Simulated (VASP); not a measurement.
# Rh (Fm-3m) in VASP: single point with PBEsol

Aim: the single point of Rh with PBEsol.

Everything below comes from runs of VASP 6.6.1. Logs are shortened: lines on timing, memory, paths and dates and some standing lists are left out, and cuts for length are marked.

### Step 1. The cell of the first run

The structure is cubic, space group Fm-3m (No. 225). Conventional cell: a = 3.764 Å, b = 3.764 Å, c = 3.764 Å, α = 90.00°, β = 90.00°, γ = 90.00°. Within 3.5 Å of Rh (site symmetry m-3m) lie 12 Rh at 2.66 Å.

### Step 2. Single point, PBEsol

File INCAR:

```
PREC = Accurate
ENCUT = 500
EDIFF = 1E-6
ISMEAR = 0
SIGMA = 0.1
LREAL = F
LASPH = T
NELM = 120
ALGO = Normal
ISIF = 2
LWAVE = F
LCHARG = F
GGA = PS
NBANDS = 14
GGA_COMPAT = F
```

File KPOINTS:

```
Automatic mesh
0
Gamma
  8 8 8
```

File POSCAR:

```
Rh
1.0
    0.0000000000      1.8819054120      1.8819054120
    1.8819054120      0.0000000000      1.8819054120
    1.8819054120      1.8819054120      0.0000000000
Rh
1
Direct
    0.0000000000      0.0000000000      0.0000000000
```

Potentials or basis: VASP PAW PBE potentials, release 64 (Rh_pv).

Launch:

```console
$ cat potpaw_PBE.64/Rh_pv/POTCAR > POTCAR
$ mpirun -np 1 vasp_std > vasp.out
```

OUTCAR:

```text
PREC = Accurate
   ENCUT = 500
   EDIFF = 1E-6
   ISMEAR = 0
   LREAL = F
   LASPH = T
   NELM = 120
   ISIF = 2
   GGA = PS

 ion  position               nearest neighbor table
   1  0.000  0.000  0.000-

  LATTYP: Found a face centered cubic cell.
 ALAT       =     3.7638108240

  Lattice vectors:

 A1 = (   0.0000000000,   1.8819054120,   1.8819054120)
 A2 = (   1.8819054120,   0.0000000000,   1.8819054120)
 A3 = (   1.8819054120,   1.8819054120,   0.0000000000)

Analysis of symmetry for initial positions (statically):
=====================================================================
 Subroutine PRICEL returns:
 Original cell was already a primitive cell.

 Routine SETGRP: Setting up the symmetry group for a
 face centered cubic supercell.

 Subroutine GETGRP returns: Found 48 space group operations
 (whereof 48 operations were pure point group operations)
 out of a pool of 48 trial point group operations.

The static configuration has the point symmetry O_h .

Analysis of symmetry for dynamics (positions and initial velocities):
=====================================================================
 Subroutine PRICEL returns:
 Original cell was already a primitive cell.

 Routine SETGRP: Setting up the symmetry group for a
 face centered cubic supercell.

 Subroutine GETGRP returns: Found 48 space group operations
 (whereof 48 operations were pure point group operations)
 out of a pool of 48 trial point group operations.

The dynamic configuration has the point symmetry O_h .

 Subroutine INISYM returns: Found 48 space group operations
 (whereof 48 operations are pure point group operations),
 and found     1 'primitive' translations

----------------------------------------------------------------------------------------

                                     Primitive cell

  volume of cell :      13.3298

  direct lattice vectors                    reciprocal lattice vectors
     0.000000000  1.881905412  1.881905412    -0.265688167  0.265688167  0.265688167
     1.881905412  0.000000000  1.881905412     0.265688167 -0.265688167  0.265688167
     1.881905412  1.881905412  0.000000000     0.265688167  0.265688167 -0.265688167

  length of vectors
     2.661416157  2.661416157  2.661416157     0.460185405  0.460185405  0.460185405

[... 83 lines left out ...]
   NFREE  =      0    steps in history (QN), initial steepest desc. (CG)
   ISIF   =      2    stress and relaxation
   ISYM   =      2    0-nonsym 1-usesym 2-fastsym
   POTIM  = 0.5000    time-step for ionic-motion
   TEBEG  =    0.0;   TEEND  =   0.0 temperature during run
   PSTRESS=    0.0 pullay stress
   NELECT =      15.0000    total number of electrons
   NUPDOWN=      -1.0000    fix difference up-down
   EMIN   =  10.00;   EMAX   =-10.00  energy-range for DOS
   EFERMI =   0.00;   METHOD = LEGACY
   ISMEAR =     0;   SIGMA  =   0.10  broadening in eV -4-tet -1-fermi 0-gaus
   EFERMI_NEDOS =   21; number of points for ismear=-14 and -15
   IALGO  =     38    algorithm
   IMIX   =      4    mixing-type and parameters
     AMIX     =   0.40;   BMIX     =  1.00
     AMIX_MAG =   1.60;   BMIX_MAG =  1.00
  volume/ion in A,a.u.               =      13.33        89.95
  Fermi-wavevector in a.u.,A,eV,Ry     =   1.702802  3.217829 39.450560  2.899534
  Thomas-Fermi vector in A             =   2.782505
   LORBIT       =      0    0 simple, 1 ext, 2 COOP (PROOUT), +10 PAW based schemes
   GGA     = PS    functional components
   LHFCALC =     F    Hartree Fock is set to
   AEXX    =    0.0000 exact exchange contribution
   IVDW    =     0    specifies the selected vdW correction
   LEPSILON=     F    determine dielectric tensor
   LRPA    =     F    only Hartree local field effects (RPA)
 non-spin polarized calculation
 Gauss-broadening in eV      SIGMA  =   0.10
  energy-cutoff  :      500.00
  volume of cell :       13.33
 maximum number of plane-waves:       346
   NGX =  9   NGY =  9   NGZ =  9

 number of electron      15.0000004 magnetization

 Free energy of the ion-electron system (eV)
  ---------------------------------------------------
  ext. energy  EPLUGINS =         0.00000000
  ---------------------------------------------------
  free energy    TOTEN  =        -8.10278220 eV

  energy without entropy =       -8.09351466  energy(sigma->0) =       -8.09814843

 E-fermi :  12.3726     XC(G=0): -14.4136

 val. band max:       12.3447827588   @ k =  -0.3750   0.2500   0.0000
 cond. band min:      12.4475657859   @ k =   0.3750   0.0000   0.0000
 fundamental gap:      0.1027830271
 Fermi energy:        12.3725783760

 k-point     1 :       0.0000    0.0000    0.0000
  band No.  band energies     occupation
      1     -34.0169      2.00000
      2     -34.0169      2.00000
      3     -34.0169      2.00000
      4       4.0467      2.00000
      5       9.1033      2.00000
      6       9.1033      2.00000
      7       9.1033      2.00000
      8      11.3350      2.00000
      9      11.3350      2.00000
     10      28.2270      0.00000
     11      32.6866      0.00000
     12      33.8696      0.00000
     13      33.8696      0.00000
     14      33.8696      0.00000
[... 377 lines left out ...]
      1     -34.7266      2.00000
      2     -34.3456      2.00000
      3     -34.1988      2.00000
      4       7.0835      2.00000
      5       7.9780      2.00000
      6       9.5349      2.00000
      7      10.2420      2.00000
      8      12.7624      0.00000
      9      17.8703      0.00000
     10      21.0061      0.00000
     11      28.5864      0.00000
     12      29.4500      0.00000
     13      32.6934      0.00000
     14      33.7077      0.00000

 [... further k-points ...]

------------------------ aborting loop because EDIFF is reached ----------------------------------------

  FORCE on cell =-STRESS in cart. coord.  units (eV):
  Direction    XX          YY          ZZ          XY          YZ          ZX
  --------------------------------------------------------------------------------------
  -------------------------------------------------------------------------------------
  Total        0.4029528      0.4029528      0.4029528      0.0000000      0.0000000      0.0000000
  in kB       48.4330012     48.4330012     48.4330012      0.0000000      0.0000000      0.0000000
  external PRESSURE =      48.4330012 kB  Pullay stress =       0.0000000 kB

 VOLUME and BASIS-vectors are now :
 -----------------------------------------------------------------------------
  energy-cutoff  :      500.00
  volume of cell :       13.33
      direct lattice vectors                 reciprocal lattice vectors
     0.000000000  1.881905412  1.881905412    -0.265688167  0.265688167  0.265688167
     1.881905412  0.000000000  1.881905412     0.265688167 -0.265688167  0.265688167
     1.881905412  1.881905412  0.000000000     0.265688167  0.265688167 -0.265688167

 POSITION                                       TOTAL-FORCE (eV/Angst)
 -----------------------------------------------------------------------------------
      0.00000      0.00000      0.00000         0.000000      0.000000      0.000000
 -----------------------------------------------------------------------------------
    total drift:                                0.000000      0.000000      0.000000

  FREE ENERGIE OF THE ION-ELECTRON SYSTEM (eV)
  ---------------------------------------------------
  free  energy   TOTEN  =        -8.1027821977 eV

  energy  without entropy=       -8.0935146642  energy(sigma->0) =       -8.09814843
```

stdout:

```text
POSCAR found type information on POSCAR Rh
 POSCAR found :  1 types and       1 ions
 scaLAPACK will be used
 -----------------------------------------------------------------------------
|                                                                             |
|                                                                             |
|     You enforced a specific xc type in the INCAR file but a different       |
|     I HOPE YOU KNOW WHAT YOU ARE DOING!                                     |
|                                                                             |
 -----------------------------------------------------------------------------

 LDA part: xc-table for (Slater+PW92), standard interpolation
 POSCAR, INCAR and KPOINTS ok, starting setup
 FFT: planning ... GRIDC
 FFT: planning ... GRID_SOFT
 FFT: planning ... GRID
 WAVECAR not read
 entering main loop
```

Wall time 9 s (1 thread of Intel Xeon (Emerald Rapids), shared host); peak memory 0.12 GiB.

What came out:

```
Free energy            : -8.1028 eV
Pressure               : 4.8 GPa
Band gap on the k mesh : zero (an odd number of electrons rules out a gap without spin polarisation)
```

Levels at points of the mesh, in eV from the Fermi level:
```tsv
k point	band 3	band 4	band 5	band 6	band 7	band 8	band 9	band 10	band 11	band 12
(0.00, 0.00, 0.00)	-46.39	-8.33	-3.27	-3.27	-3.27	-1.04	-1.04	15.85	20.31	21.50
(0.50, 0.00, 0.00)	-46.50	-6.46	-3.34	-3.34	0.58	0.60	0.60	8.89	15.38	20.32
(0.50, 0.50, 0.00)	-46.69	-6.67	-6.29	0.59	1.03	1.03	3.18	12.61	13.38	13.38
```

Caveat: the k points lie up to 0.36 Å⁻¹ apart, too coarse for converged energies and pressures of a metal; the PAW data sets were made with another functional, which shifts forces and pressure a little.

The gap in the log of VASP goes by the Fermi energy; the results here count the filled bands.